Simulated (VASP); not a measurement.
# H2CSO in VASP: further runs, part 2 of 2

VASP 6.6.1. The steps go on from the part before.

## 3. Single point, PBEsol

The input, INCAR:

```
PREC = Accurate
ENCUT = 1000
EDIFF = 1E-6
ISMEAR = -1
SIGMA = 0.02
LREAL = Auto
LASPH = True
NELM = 120
ALGO = Normal
ISIF = 2
LWAVE = False
LCHARG = True
GGA = PS
LELF = True
LVHAR = True
NBANDS = 63
GGA_COMPAT = False
```

The input, KPOINTS:

```
Automatic mesh
0
Gamma
  1 1 1
```

The input, POSCAR:

```
H2CSO
1.0
    7.9817290000      0.0000000000      0.0000000000
    0.0000000000      7.9817290000      0.0000000000
    0.0000000000      0.0000000000      7.9817290000
O C S H
5 5 5 10
Direct
    0.8436392666      0.2131242491      0.1151630179
    0.5628980889      0.0185799342      0.6078006407
    0.3369069534      0.6843254137      0.4043484814
    0.0151721513      0.2394719239      0.6361654223
    0.2447965848      1.0890622821      0.8068427279
    0.8709140588      0.3426575871      0.1717046520
    0.5697762978      0.1661920619      0.5840463889
    0.3959668388      0.7641702694      0.2936331213
    0.0810225454      0.3429081594      0.7118758354
    0.1367498195      0.9948345778      0.8017185249
    0.9093769032      0.5203258592      0.2309023521
    0.5789723004      0.3584311119      0.5598160499
    0.4766260543      0.8666793874      0.1407464473
    0.1696750165      0.4842559801      0.8125056614
    0.0109875943      0.8445413268      0.8020818547
   -0.0039339847      0.8260240356      0.4095603847
    0.0059510915      0.8642112505      0.3285879538
    0.1530244888      0.1846842958      0.2658947704
    0.1826671890      0.2883961608      0.2766317924
    0.4994657173      0.4260104546      0.1671066507
    0.5440926396      0.3814587040      0.0995273079
    0.6675370712      0.7018404158      0.5154522285
    0.7272985590      0.6720724294      0.5793857446
    0.5768549646      0.6245388687      0.8403066554
    0.5708161728      0.5461974467      0.7966193791
```

Potentials or basis: VASP PAW PBE potentials, release 64 (O_h, C_h, S, H_h).

Command:

```
$ cat potpaw_PBE.64/O_h/POTCAR potpaw_PBE.64/C_h/POTCAR potpaw_PBE.64/S/POTCAR potpaw_PBE.64/H_h/POTCAR > POTCAR
$ mpirun -np 1 vasp_gam > vasp.out
```

OUTCAR:

```text
PREC = Accurate
   ENCUT = 1000
   EDIFF = 1E-6
   ISMEAR = -1
   LREAL = Auto
   LASPH = True
   NELM = 120
   ISIF = 2
   GGA = PS

 ion  position               nearest neighbor table
   1  0.844  0.213  0.115-   6 1.15
   2  0.563  0.019  0.608-   7 1.19
   3  0.337  0.684  0.404-   8 1.19
   4  0.015  0.239  0.636-   9 1.15
   5  0.245  0.089  0.807-  10 1.15
   6  0.871  0.343  0.172-   1 1.15  11 1.53
   7  0.570  0.166  0.584-   2 1.19  12 1.55
   8  0.396  0.764  0.294-   3 1.19  13 1.60
   9  0.081  0.343  0.712-   4 1.15  14 1.56
  10  0.137  0.995  0.802-   5 1.15  15 1.56
  11  0.909  0.520  0.231-   6 1.53
  12  0.579  0.358  0.560-   7 1.55
  13  0.477  0.867  0.141-   8 1.60
  14  0.170  0.484  0.813-   9 1.56
  15  0.011  0.845  0.802-  10 1.56
  16  0.996  0.826  0.410-  17 0.72
  17  0.006  0.864  0.329-  16 0.72
  18  0.153  0.185  0.266-  19 0.87
  19  0.183  0.288  0.277-  18 0.87
  20  0.499  0.426  0.167-  21 0.74
  21  0.544  0.381  0.100-  20 0.74
  22  0.668  0.702  0.515-  23 0.74
  23  0.727  0.672  0.579-  22 0.74
  24  0.577  0.625  0.840-  25 0.72
  25  0.571  0.546  0.797-  24 0.72

  LATTYP: Found a simple cubic cell.
 ALAT       =     7.9817290000

  Lattice vectors:

 A1 = (   7.9817290000,   0.0000000000,   0.0000000000)
 A2 = (   0.0000000000,   7.9817290000,   0.0000000000)
 A3 = (   0.0000000000,   0.0000000000,   7.9817290000)

Analysis of symmetry for initial positions (statically):
=====================================================================
 Subroutine PRICEL returns:
 Original cell was already a primitive cell.

 Routine SETGRP: Setting up the symmetry group for a
 simple cubic supercell.

[... 158 lines left out ...]
   IMIX   =      4    mixing-type and parameters
     AMIX     =   0.40;   BMIX     =  1.00
     AMIX_MAG =   1.60;   BMIX_MAG =  1.00
  volume/ion in A,a.u.               =      20.34       137.26
  Fermi-wavevector in a.u.,A,eV,Ry     =   0.919162  1.736964 11.495000  0.844859
  Thomas-Fermi vector in A             =   2.044325
   LORBIT       =      0    0 simple, 1 ext, 2 COOP (PROOUT), +10 PAW based schemes
   GGA     = PS    functional components
   LHFCALC =     F    Hartree Fock is set to
   AEXX    =    0.0000 exact exchange contribution
   IVDW    =     0    specifies the selected vdW correction
   LEPSILON=     F    determine dielectric tensor
   LRPA    =     F    only Hartree local field effects (RPA)
 non-spin polarized calculation
  energy-cutoff  :     1000.00
  volume of cell :      508.50
 maximum number of plane-waves:     18189
 NGX is ok and might be reduce to    84
   NGX = 41   NGY = 41   NGZ = 41

 number of electron      90.0000001 magnetization

 Free energy of the ion-electron system (eV)
  ---------------------------------------------------
  ext. energy  EPLUGINS =         0.00000000
  ---------------------------------------------------
  free energy    TOTEN  =      -134.85144067 eV

  energy without entropy =     -134.85144067  energy(sigma->0) =     -134.85144067

 E-fermi :  -2.5965     XC(G=0):  -6.2976

 val. band max:       -3.1602710527   @ k =   0.0000   0.0000   0.0000
 cond. band min:       1.5222573032   @ k =   0.0000   0.0000   0.0000
 fundamental gap:      4.6825283559
 Fermi energy:        -2.5965252096

 k-point     1 :       0.0000    0.0000    0.0000
  band No.  band energies     occupation
      1     -25.0323      2.00000
      2     -24.7404      2.00000
      3     -24.6386      2.00000
      4     -24.4025      2.00000
      5     -23.9384      2.00000
      6     -16.7875      2.00000
[... 49 lines left out ...]
     56       3.0332      0.00000
     57       3.4576      0.00000
 [bands above 57 left out]

------------------------ aborting loop because EDIFF is reached ----------------------------------------

  FORCE on cell =-STRESS in cart. coord.  units (eV):
  Direction    XX          YY          ZZ          XY          YZ          ZX
  --------------------------------------------------------------------------------------
  -------------------------------------------------------------------------------------
  Total        3.1017840      3.9757239      0.5396261      0.1211514      4.7923404      3.1671325
  in kB        9.7730741     12.5266766      1.7002494      0.3817227     15.0996647      9.9789737
  external PRESSURE =       8.0000000 kB  Pullay stress =       0.0000000 kB

 VOLUME and BASIS-vectors are now :
 -----------------------------------------------------------------------------
  energy-cutoff  :     1000.00
  volume of cell :      508.50
      direct lattice vectors                 reciprocal lattice vectors
     7.981729000  0.000000000  0.000000000     0.125286138  0.000000000  0.000000000
     0.000000000  7.981729000  0.000000000     0.000000000  0.125286138  0.000000000
     0.000000000  0.000000000  7.981729000     0.000000000  0.000000000  0.125286138

 POSITION                                       TOTAL-FORCE (eV/Angst)
 -----------------------------------------------------------------------------------
      6.73370      1.70110      0.91920        -0.418089     -2.008769     -0.539045
      4.49290      0.14830      4.85130         0.111523      2.204604     -0.500379
      2.68910      5.46210      3.22740         0.808515      1.140588     -1.449948
      0.12110      1.91140      5.07770        -1.367099     -1.002389     -1.185033
      1.95390      0.71087      6.44000         1.916871      1.591947      0.313634
      6.95140      2.73500      1.37050         0.105266      0.520053     -0.231785
[... 17 lines left out ...]
      4.60430      4.98490      6.70710         0.110110      1.514718      0.894702
      4.55610      4.35960      6.35840        -0.124184     -1.371140     -0.665498
 -----------------------------------------------------------------------------------
    total drift:                                0.010145      0.005508      0.002552

  FREE ENERGIE OF THE ION-ELECTRON SYSTEM (eV)
  ---------------------------------------------------
  free  energy   TOTEN  =      -134.8514406685 eV

  energy  without entropy=     -134.8514406685  energy(sigma->0) =     -134.85144067
```

stdout:

```text
POSCAR found type information on POSCAR O C S H
 POSCAR found :  4 types and      25 ions
 scaLAPACK will be used
 -----------------------------------------------------------------------------
|                                                                             |
|                                                                             |
|     You enforced a specific xc type in the INCAR file but a different       |
|     I HOPE YOU KNOW WHAT YOU ARE DOING!                                     |
|                                                                             |
 -----------------------------------------------------------------------------

 LDA part: xc-table for (Slater+PW92), standard interpolation
 POSCAR, INCAR and KPOINTS ok, starting setup
 FFT: planning ... GRIDC
 FFT: planning ... GRID_SOFT
 FFT: planning ... GRID
 WAVECAR not read
 entering main loop
```

Run time: 9.3 min. Hardware: 1 thread of AMD EPYC, shared host; peak memory 1 GiB.

Results:

| Quantity | Value |
| --- | --- |
| Free energy | -134.8514 eV |
| Pressure | 0.8 GPa |
| Largest force | 2.747 eV/Å |

Forces in eV/Å, atoms in the order of the input:
```
O   -0.418 -2.009 -0.539
O    0.112  2.205 -0.500
O    0.809  1.141 -1.450
O   -1.367 -1.002 -1.185
O    1.917  1.592  0.314
C    0.105  0.520 -0.232
C   -0.078 -2.617  0.577
C    0.026 -0.149 -0.167
C    0.822  1.371  0.803
C   -1.344 -2.393  0.124
S    0.273  1.543  0.718
S   -0.021  0.107 -0.229
S   -0.837 -0.968  1.602
S    0.037  0.057  0.132
S   -0.142  0.375 -0.139
H   -0.152 -0.614  1.437
H    0.154  0.715 -1.451
H    0.791  2.359  0.270
H   -0.651 -2.479 -0.233
H   -0.379  0.357  0.572
H    0.289 -0.374 -0.596
H   -0.434  0.325 -0.533
H    0.505 -0.204  0.477
H    0.110  1.515  0.895
H   -0.124 -1.371 -0.665
```

Levels at points of the mesh, in eV from the Fermi level:
```csv
k point,band 41,band 42,band 43,band 44,band 45,band 46,band 47,band 48,band 49,band 50
"(0.00, 0.00, 0.00)",-0.94,-0.89,-0.83,-0.70,-0.56,4.12,4.17,4.39,4.47,4.51
```

Caveat: the k points lie up to 0.79 Å⁻¹ apart; the PAW data sets were made with another functional, which shifts forces and pressure a little.

## 4. Single point, PBEsol

The input, INCAR:

```
SYSTEM = H2CSO
ALGO = Normal
EDIFF = 1E-6
ENCUT = 1000
GGA = PS
GGA_COMPAT = .FALSE.
ISIF = 2
ISMEAR = -1
LASPH = .TRUE.
LCHARG = .TRUE.
LELF = .TRUE.
LREAL = Auto
LVHAR = .TRUE.
LWAVE = .FALSE.
NBANDS = 63
NELM = 120
PREC = Accurate
SIGMA = 0.02
```

The input, KPOINTS:

```
k-points
0
G
  1 1 1
  0 0 0
```

The input, POSCAR:

```
H2CSO
1.0
    7.9817290000      0.0000000000      0.0000000000
    0.0000000000      7.9817290000      0.0000000000
    0.0000000000      0.0000000000      7.9817290000
O C S H
5 5 5 10
Direct
    0.8190706550      0.2643161651      0.1758766804
    0.5352349096      0.0304069457      0.6293498564
    0.3288761119      0.7332120647      0.4378374660
   -0.0231528783      0.2552955632      0.7081047227
    0.2237359850      1.0668741071      0.8187824969
    0.8495778296      0.3992743928      0.2212302623
    0.5656167981      0.1661294188      0.5980909650
    0.3734028053      0.7843914520      0.3110103087
    0.0812355318      0.3467920296      0.7463169947
    0.1090866403      0.9864529352      0.7868721176
    0.8814506230      0.5806636632      0.2855646941
    0.5878550875      0.3526178351      0.5453204437
    0.4298442104      0.8636474628      0.1398819729
    0.2121720745      0.4806477394      0.7992128021
   -0.0321233658      0.8533614709      0.7685302270
   -0.0961571108      0.9335571278      0.3743925658
   -0.1839200504      0.9472258454      0.4084202809
    0.1236073036      0.0567796777      0.1054783995
    0.0495130817     -0.0169512145      0.1150001460
    0.4008529981      0.4713765652      0.1330789357
    0.3913563089      0.3717114425      0.1324775622
    0.7309193284      0.6546952421      0.6458625694
    0.6778982348      0.7019406447      0.5795360880
    0.6490197801      0.4387896407      0.9197631240
    0.6673741992      0.5289330169      0.9553318585
```

Command:

```
$ cat potpaw_PBE.64/O_h/POTCAR potpaw_PBE.64/C_h/POTCAR potpaw_PBE.64/S/POTCAR potpaw_PBE.64/H_h/POTCAR > POTCAR
$ mpirun -np 1 vasp_gam > vasp.out
```

It took 2.7 min on 1 thread of AMD EPYC 7R13 (Zen 3), shared host; peak memory 1 GiB.

Results (log left out):

| Item | Value |
| --- | --- |
| Free energy | -134.9095 eV |
| Pressure | 1.4 GPa |
| Largest force | 3.316 eV/Å |

Forces in eV/Å, atoms in the order of the input:
```
O    0.067 -0.358 -0.181
O   -0.289 -3.192  0.847
O   -0.524 -0.815  1.603
O   -1.731 -1.157 -0.756
O    2.051  1.425  0.209
C   -0.132  0.234  0.193
C    0.081  2.980 -1.019
C    0.617  1.123 -2.009
C    1.180  1.718  0.572
C   -1.388 -2.060  0.146
S    0.142  0.075 -0.108
S    0.173  0.057  0.149
S    0.035 -0.354  0.397
S   -0.001  0.087 -0.014
S   -0.049  0.071 -0.272
H   -0.018  0.042  0.000
H   -0.002 -0.009 -0.019
H   -1.470 -1.430  0.310
H    1.346  1.472 -0.131
H   -0.110 -1.129  0.040
H    0.097  1.106  0.081
H   -0.367  0.222 -0.370
H    0.256 -0.178  0.405
H    0.168  0.783  0.237
H   -0.133 -0.714 -0.312
```

Stress tensor (GPa, compression positive):
```
 1.41  0.72  0.18
 0.72  1.82 -0.13
 0.18 -0.13  0.92
```

Levels at points of the mesh, in eV from the Fermi level:
```
           k point  band 42  band 43  band 44  band 45  band 46  band 47  band 48  band 49
(0.00, 0.00, 0.00)    -0.91    -0.85    -0.73    -0.58     4.15     4.31     4.35     4.41
```

Caveat: the k points lie up to 0.79 Å⁻¹ apart; the atoms stand as in a frame of molecular dynamics; the PAW data sets were made with another functional, which shifts forces and pressure a little.

## 5. Single point, PBEsol

The input, INCAR:

```
SYSTEM = H2CSO
ALGO = Normal
EDIFF = 1E-6
ENCUT = 1000
GGA = PS
GGA_COMPAT = .False.
ISIF = 2
ISMEAR = -1
LASPH = .True.
LCHARG = .True.
LELF = .True.
LREAL = Auto
LVHAR = .True.
LWAVE = .False.
NBANDS = 63
NELM = 120
PREC = Accurate
SIGMA = 0.02
```

The input, KPOINTS:

```
k-points
0
Gamma
  1 1 1
  0 0 0
```

The input, POSCAR:

```
H2CSO
1.0
    7.9817290000      0.0000000000      0.0000000000
    0.0000000000      7.9817290000      0.0000000000
    0.0000000000      0.0000000000      7.9817290000
O C S H
5 5 5 10
Direct
    0.7925350510      0.2693777251      0.2263795225
    0.5866899265      0.0152347944      0.5932173342
    0.3002357008      0.7768993410      0.4458432503
   -0.0443011784      0.3044202578      0.7326983915
    0.2582022016      1.0313554870      0.8253349619
    0.8183565240      0.4072551198      0.2614846984
    0.5854495937      0.1600906270      0.5697888265
    0.3620644099      0.8079076601      0.3175878309
    0.0771512037      0.3700200796      0.7822991735
    0.1299593108      0.9628490268      0.8043745910
    0.8576086710      0.5947082393      0.2984065232
    0.5656042695      0.3590450139      0.5531758846
    0.4290423792      0.8665415726      0.1421747093
    0.2362395416      0.4789814337      0.8392793090
   -0.0270993916      0.8581849872      0.7698081456
   -0.1148372740      0.9282199383      0.3798299842
   -0.1172928823      1.0034793213      0.4389399841
    0.0450403666     -0.1161778357      0.1942436282
   -0.0130924014     -0.0611521639      0.1496668203
    0.3343636448      0.4353442719      0.2345857646
    0.2814553087      0.4324626907      0.3082915995
    0.5240969720      0.7405788896      0.7058119864
    0.5480516815      0.6594310581      0.7560391990
    0.6991467638      0.4924246363      0.8955202563
    0.7421950808      0.5667944878      0.9319033508
```

Command:

```
$ cat potpaw_PBE.64/O_h/POTCAR potpaw_PBE.64/C_h/POTCAR potpaw_PBE.64/S/POTCAR potpaw_PBE.64/H_h/POTCAR > POTCAR
$ mpirun -np 1 vasp_gam > vasp.out
```

Wall time 3 min (1 thread of AMD EPYC 7R13 (Zen 3), shared host); peak memory 1 GiB.

It converged, with:

- Free energy: -135.0205 eV
- Pressure: 0.1 GPa
- Largest force: 2.151 eV/Å

Forces on the atoms (eV/Å):
```
O   -0.204 -1.266 -0.270
O    0.247  0.460 -0.361
O    0.047 -0.349  0.390
O    0.534 -0.182  0.284
O   -0.353  0.289  0.079
C    0.391  1.098 -0.006
C   -0.698  1.441  0.407
C   -0.017  0.691 -0.872
C    1.150  1.421  0.210
C    1.292  0.125 -0.047
S   -0.038  0.127  0.122
S    0.293 -1.887  0.158
S    0.029 -0.374  0.523
S   -1.693 -1.246 -0.455
S   -0.945 -0.457 -0.070
H   -0.106  0.317  0.316
H   -0.071 -0.196 -0.069
H    0.721 -0.590  0.297
H   -0.553  0.575 -0.592
H    0.732  0.043 -1.125
H   -0.787 -0.029  1.065
H    0.147 -0.571  0.361
H   -0.185  0.649 -0.426
H   -0.196 -0.486 -0.203
H    0.265  0.398  0.283
```

Stress tensor (GPa, compression positive):
```
 0.15 -0.13 -0.39
-0.13 -0.53  0.10
-0.39  0.10  0.76
```

Levels at points of the mesh, in eV from the Fermi level:
| k point | band 42 | band 43 | band 44 | band 45 | band 46 | band 47 | band 48 | band 49 |
| --- | --- | --- | --- | --- | --- | --- | --- | --- |
| (0.00, 0.00, 0.00) | -0.88 | -0.80 | -0.72 | -0.51 | 4.04 | 4.20 | 4.27 | 4.29 |

Caveat: the k points lie up to 0.79 Å⁻¹ apart; the atoms stand as in a frame of molecular dynamics; the PAW data sets were made with another functional, which shifts forces and pressure a little.

## 6. Overview

```tsv
cell	pressure (GPa)	largest force (eV/Å)
as given, atomic positions A	0.1	4.05
as given, atomic positions B	0.8	2.75
as given, atomic positions C	1.4	3.32
as given, atomic positions D	0.1	2.15
```

Alike in all rows: task single point; level PBEsol; potentials or basis VASP PAW PBE potentials, release 64 (O_h, C_h, S, H_h); no spin polarisation; k mesh 1 × 1 × 1; cutoff (eV) 1000; smearing fermi-dirac 0.02 eV.

Caveats: all runs use coarse meshes; the PAW data sets were made with another functional, which shifts forces and pressure a little; the atoms stand as in a frame of molecular dynamics (at least some runs).

Absolute energies hang on the potentials; compare differences alone.
